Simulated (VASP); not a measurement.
Set up this calculation in VASP 6.6.1, as the native input.

| Property | Result |
| --- | --- |
| Task | single point |
| Functional | PBEsol |
| Potentials or basis | VASP PAW PBE potentials, release 64 (Ag) |
| Cutoff | 400 eV |
| k mesh | 11 × 11 × 1 |
| Occupations | fermi-dirac, width 0.1 eV |
| Spin | non-collinear spin, zero start, spin-orbit coupling |
| Starting moments | [[0.0, 0.0, 0.0]] μB |
| Dipole correction | yes |
| Further INCAR settings | ALGO = Normal; EDIFF = 1e-06; NBANDS = 22; NELMDL = -8 |

The structure of Ag lies in POSCAR:

```
Ag
1.0
    2.8669661195      0.0000000000      0.0000000000
    0.0000000000      2.8669661195      0.0000000000
    0.0000000000      0.0000000000     16.0000000000
Ag
1
Direct
    0.0000000000      0.0000000000      0.5000000000
```

One way to write it, as run:

INCAR

```
SYSTEM = Ag
PREC = Accurate
ENCUT = 400
EDIFF = 1E-6
ISMEAR = -1
SIGMA = 0.1
LREAL = .FALSE.
LASPH = .TRUE.
NELM = 200
ALGO = Normal
ISIF = 2
LWAVE = .FALSE.
LCHARG = .FALSE.
MAGMOM = 0 0 0
LORBIT = 11
LSORBIT = .TRUE.
GGA_COMPAT = .FALSE.
LORBMOM = .TRUE.
LMAXMIX = 4
LDIPOL = .TRUE.
IDIPOL = 3
DIPOL = 0.5 0.5 0.500
GGA = PS
NBANDS = 22
NELMDL = -8
```

KPOINTS

```
Automatic mesh
0
G
  11 11 1
  0 0 0
```

Potentials or basis: VASP PAW PBE potentials, release 64 (Ag).

The run is started by

```bash
$ cat potpaw_PBE.64/Ag/POTCAR > POTCAR
$ mpirun -np 1 vasp_ncl > vasp.out
```

It gave:

```json
{
  "Net moment": "0.00 μB per cell",
  "Valence electrons inside the program's atomic spheres": "Ag 9.73"
}
```

Run time: 100 s on 1 thread of Intel Xeon 8481C, on a shared host, peak memory 0.39 GiB.
